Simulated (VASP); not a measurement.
# VO2 (P4_2/mnm) in VASP: a series of runs

VO2 is run at these levels: PBEsol; tasks: single point.

All numbers are computed with VASP 6.6.1; they aren't measurements. Logs are shortened: lines on timing, memory, paths and dates and some standing lists are left out, and cuts for length are marked.

**1. The cell of the first run**

Symmetry: P4_2/mnm, No. 136, tetragonal system. Conventional cell: a = 4.453 Å, b = 4.453 Å, c = 2.820 Å, α = 90.00°, β = 90.00°, γ = 90.00°. Within 2.5 Å of V (site symmetry mmm) lie 6 O at 1.87 to 1.92 Å. O (site symmetry m2m) has 3 V at 1.87 to 1.92 Å and 1 O at 2.46 Å within 2.5 Å.

**2. Single point, PBEsol, collinear spin, ferromagnetic start**

Input file INCAR:

```
PREC = Accurate
ENCUT = 600
EDIFF = 1E-6
ISMEAR = -1
SIGMA = 0.1
LREAL = False
LASPH = True
NELM = 200
ALGO = Normal
ISIF = 2
LWAVE = False
LCHARG = False
ISPIN = 2
MAGMOM = 1.5 1.5 0 0 0 0
LORBIT = 11
LMAXMIX = 4
GGA = PS
NBANDS = 38
GGA_COMPAT = False
```

Input file KPOINTS:

```
regular mesh
0
Gamma
  6 6 9
```

Input file POSCAR:

```
VO2
1.0
    4.4532055034      0.0000000000      0.0000000000
    0.0000000000      4.4532055034      0.0000000000
    0.0000000000      0.0000000000      2.8203634855
V O
2 4
Direct
    0.0000000000      0.0000000000      0.0000000000
    0.5000000000      0.5000000000      0.5000000000
    0.3050000000      0.3050000000      0.0000000000
    0.1950000000      0.8050000000      0.5000000000
    0.6950000000      0.6950000000      0.0000000000
    0.8050000000      0.1950000000      0.5000000000
```

Potentials or basis: VASP PAW PBE potentials, release 64 (V_sv, O).

On the command line:

```console
$ cat potpaw_PBE.64/V_sv/POTCAR potpaw_PBE.64/O/POTCAR > POTCAR
$ mpirun -np 1 vasp_std > vasp.out
```

OUTCAR:

```text
PREC = Accurate
   ENCUT = 600
   EDIFF = 1E-6
   ISMEAR = -1
   LREAL = False
   LASPH = True
   NELM = 200
   ISIF = 2
   ISPIN = 2
   LORBIT = 11
   GGA = PS

 ion  position               nearest neighbor table
   1  0.000  0.000  0.000-   4 1.87   6 1.87   4 1.87   6 1.87   5 1.92   3 1.92
   2  0.500  0.500  0.500-   3 1.87   5 1.87   3 1.87   5 1.87   4 1.92   6 1.92
   3  0.305  0.305  0.000-   2 1.87   2 1.87   1 1.92
   4  0.195  0.805  0.500-   1 1.87   1 1.87   2 1.92
   5  0.695  0.695  0.000-   2 1.87   2 1.87   1 1.92
   6  0.805  0.195  0.500-   1 1.87   1 1.87   2 1.92

  LATTYP: Found a simple tetragonal cell.
 ALAT       =     4.4532055034
 C/A-ratio  =     0.6333333333

  Lattice vectors:

 A1 = (   4.4532055034,   0.0000000000,   0.0000000000)
 A2 = (   0.0000000000,   4.4532055034,   0.0000000000)
 A3 = (   0.0000000000,   0.0000000000,   2.8203634855)

Analysis of symmetry for initial positions (statically):
=====================================================================
 Subroutine PRICEL returns:
 Original cell was already a primitive cell.

 Routine SETGRP: Setting up the symmetry group for a
 simple tetragonal supercell.

 Subroutine GETGRP returns: Found 16 space group operations
 (whereof  8 operations were pure point group operations)
 out of a pool of 16 trial point group operations.

The static configuration has the point symmetry D_2h.
 The point group associated with its full space group is D_4h.

Analysis of symmetry for dynamics (positions and initial velocities):
=====================================================================
 Subroutine PRICEL returns:
 Original cell was already a primitive cell.

 Routine SETGRP: Setting up the symmetry group for a
 simple tetragonal supercell.

 Subroutine GETGRP returns: Found 16 space group operations
 (whereof  8 operations were pure point group operations)
 out of a pool of 16 trial point group operations.

The dynamic configuration has the point symmetry D_2h.
 The point group associated with its full space group is D_4h.

Analysis of structural, dynamic, and magnetic symmetry:
=====================================================================
 Subroutine PRICEL returns:
 Original cell was already a primitive cell.

 Routine SETGRP: Setting up the symmetry group for a
 simple tetragonal supercell.

 Subroutine GETGRP returns: Found 16 space group operations
 (whereof  8 operations were pure point group operations)
 out of a pool of 16 trial point group operations.

The overall configuration has the point symmetry D_2h.
[... 144 lines left out ...]
   NGX = 17   NGY = 17   NGZ = 11

 number of electron      49.9999997 magnetization       1.9217863

 Free energy of the ion-electron system (eV)
  ---------------------------------------------------
  ext. energy  EPLUGINS =         0.00000000
  ---------------------------------------------------
  free energy    TOTEN  =       -54.55644232 eV

  energy without entropy =      -54.44111292  energy(sigma->0) =      -54.49877762

 E-fermi :   7.0536     XC(G=0): -12.3621

 val. band max:        7.0438814439   @ k =   0.1667   0.0000   0.0000
 cond. band min:       7.0565649266   @ k =   0.3333   0.1667   0.2222
 fundamental gap:      0.0126834828
 Fermi energy:         7.0536151761

 spin component 1

 k-point     1 :       0.0000    0.0000    0.0000
  band No.  band energies     occupation
      1     -58.8121      1.00000
      2     -58.7988      1.00000
      3     -32.8055      1.00000
      4     -32.8055      1.00000
      5     -32.7223      1.00000
      6     -32.6957      1.00000
[... 949 lines left out ...]
     36      17.2131      0.00000
     37      20.5697      0.00000

 [... further k-points ...]

 spin component 2

 k-point     1 :       0.0000    0.0000    0.0000
  band No.  band energies     occupation
      1     -57.7979      1.00000
      2     -57.7837      1.00000
      3     -31.8034      1.00000
      4     -31.8034      1.00000
      5     -31.7744      1.00000
      6     -31.7459      1.00000
[... 949 lines left out ...]
     36      17.3173      0.00000
     37      20.8397      0.00000

 [... further k-points ...]

 [bands above 37 left out]

------------------------ aborting loop because EDIFF is reached ----------------------------------------

  FORCE on cell =-STRESS in cart. coord.  units (eV):
  Direction    XX          YY          ZZ          XY          YZ          ZX
  --------------------------------------------------------------------------------------
  -------------------------------------------------------------------------------------
  Total        4.1434231      4.1434231      3.4284657      0.0000000      0.0000000      0.0000000
  in kB      118.6914153    118.6914153     98.2109320      0.0000000      0.0000000      0.0000000
  external PRESSURE =     111.8645875 kB  Pullay stress =       0.0000000 kB

 VOLUME and BASIS-vectors are now :
 -----------------------------------------------------------------------------
  energy-cutoff  :      600.00
  volume of cell :       55.93
      direct lattice vectors                 reciprocal lattice vectors
     4.453205503  0.000000000  0.000000000     0.224557344  0.000000000  0.000000000
     0.000000000  4.453205503  0.000000000     0.000000000  0.224557344  0.000000000
     0.000000000  0.000000000  2.820363486     0.000000000  0.000000000  0.354564227

 POSITION                                       TOTAL-FORCE (eV/Angst)
 -----------------------------------------------------------------------------------
      0.00000      0.00000      0.00000        -0.000000      0.000000      0.000000
      2.22660      2.22660      1.41018        -0.000000      0.000000      0.000000
      1.35823      1.35823      0.00000        -0.605472     -0.605472      0.000000
      0.86838      3.58483      1.41018         0.605472     -0.605472      0.000000
      3.09498      3.09498      0.00000         0.605472      0.605472      0.000000
      3.58483      0.86838      1.41018        -0.605472      0.605472      0.000000
 -----------------------------------------------------------------------------------
    total drift:                                0.000000      0.000000      0.000000

  FREE ENERGIE OF THE ION-ELECTRON SYSTEM (eV)
  ---------------------------------------------------
  free  energy   TOTEN  =       -54.5564423158 eV

  energy  without entropy=      -54.4411129184  energy(sigma->0) =      -54.49877762

 total charge

# of ion       s       p       d       tot
------------------------------------------
    1        2.310   6.391   3.012  11.713
    2        2.310   6.391   3.012  11.713
    3        1.567   3.496   0.000   5.063
    4        1.567   3.496   0.000   5.063
    5        1.567   3.496   0.000   5.063
    6        1.567   3.496   0.000   5.063
--------------------------------------------------
tot         10.889  26.767   6.024  43.680

 magnetization (x)

# of ion       s       p       d       tot
------------------------------------------
    1        0.013   0.012   0.955   0.980
    2        0.013   0.012   0.955   0.980
    3       -0.002  -0.036   0.000  -0.038
    4       -0.002  -0.036   0.000  -0.038
    5       -0.002  -0.036   0.000  -0.038
    6       -0.002  -0.036   0.000  -0.038
--------------------------------------------------
tot          0.018  -0.122   1.910   1.806
```

It took 4.1 min on 1 thread of Oxide Virtual Turin-like, shared host; peak memory 0.28 GiB.

Results:

```yaml
Free_energy: -54.5564 eV
Pressure: 11.2 GPa
Largest_force: 0.856 eV/Å
Net_moment: 1.92 μB per cell
Site_moments: V +0.98; O -0.04 μB
Valence_electrons_inside_the_program's_atomic_spheres: V 11.71; O 5.06
```

Forces on the atoms (eV/Å):
```
V    0.000  0.000  0.000
V    0.000  0.000  0.000
O   -0.605 -0.605  0.000
O    0.605 -0.605  0.000
O    0.605  0.605  0.000
O   -0.605  0.605  0.000
```

Caveat: the cell stands under pressure; the PAW data sets were made with another functional, which shifts forces and pressure a little; semilocal functionals often make such compounds metallic where correlation or magnetic order opens a gap, which also shifts bond lengths.

**3. Single point, PBEsol, collinear spin, ferromagnetic start**

This run uses another cell than the first one, of 9.62 Å³/atom.

Input file INCAR:

```
ALGO = Normal
EDIFF = 1E-6
ENCUT = 600
GGA = PS
GGA_COMPAT = F
ISIF = 2
ISMEAR = -1
ISPIN = 2
LASPH = T
LCHARG = F
LMAXMIX = 4
LORBIT = 11
LREAL = F
LWAVE = F
MAGMOM = 1.5 1.5 0 0 0 0
NBANDS = 38
NELM = 200
PREC = Accurate
SIGMA = 0.1
```

Input file KPOINTS:

```
k-points
0
Gamma
  6 6 9
```

POSCAR: that of step 2 with these lines changed.

```diff
@@ -2,5 +2,5 @@
 1.0
-    4.4532055034      0.0000000000      0.0000000000
-    0.0000000000      4.4532055034      0.0000000000
-    0.0000000000      0.0000000000      2.8203634855
+    4.4995963994      0.0000000000      0.0000000000
+    0.0000000000      4.4995963994      0.0000000000
+    0.0000000000      0.0000000000      2.8497443863
 V O
```

Potentials or basis: VASP PAW PBE potentials, release 64 (V_sv, O).

On the command line:

```console
$ cat potpaw_PBE.64/V_sv/POTCAR potpaw_PBE.64/O/POTCAR > POTCAR
$ mpirun -np 1 vasp_std > vasp.out
```

Wall time 4.5 min (1 thread of Oxide Virtual Turin-like, shared host); peak memory 0.29 GiB.

The run converged. Its results:

* Free energy: -54.6359 eV
* Pressure: 2.3 GPa
* Largest force: 0.628 eV/Å
* Net moment: 1.96 μB per cell
* Site moments: V +1.01; O -0.04 μB
* Valence electrons inside the program's atomic spheres: V 11.63; O 5.04

Forces on the atoms (eV/Å):
```
V    0.000  0.000  0.000
V    0.000  0.000  0.000
O   -0.444 -0.444  0.000
O    0.444 -0.444  0.000
O    0.444  0.444  0.000
O   -0.444  0.444  0.000
```

Stress tensor (GPa, compression positive):
```
 3.57  0.00  0.00
 0.00  3.57  0.00
 0.00  0.00 -0.22
```

Levels at points of the mesh, in eV from the Fermi level:
Spin up:
```tsv
k point	band 22	band 23	band 24	band 25	band 26	band 27	band 28	band 29	band 30	band 31
(0.00, 0.00, 0.00)	-2.06	-2.06	-1.74	-0.96	-0.61	-0.40	-0.40	-0.24	1.84	1.95
(0.50, 0.00, 0.00)	-3.46	-2.44	-2.44	-0.18	-0.18	0.21	0.21	0.98	0.98	3.73
(0.50, 0.50, 0.00)	-3.00	-2.80	-2.80	-0.90	-0.90	-0.38	-0.38	1.38	1.38	3.37
```
Spin down:
```csv
k point,band 20,band 21,band 22,band 23,band 24,band 25,band 26,band 27,band 28,band 29
"(0.00, 0.00, 0.00)",-3.77,-2.35,-2.12,-2.12,-1.70,0.10,0.31,0.77,0.77,0.77
"(0.50, 0.00, 0.00)",-4.93,-3.35,-3.35,-2.48,-2.48,0.80,0.80,1.30,1.30,1.93
"(0.50, 0.50, 0.00)",-4.04,-3.03,-3.03,-2.83,-2.83,0.11,0.11,0.79,0.79,2.23
```

Caveat: the PAW data sets were made with another functional, which shifts forces and pressure a little; semilocal functionals often make such compounds metallic where correlation or magnetic order opens a gap, which also shifts bond lengths. With open d or f shells a metallic result of PBEsol can be an artefact of self-interaction; +U or a hybrid may open a gap.

[end of part 1 of 2]
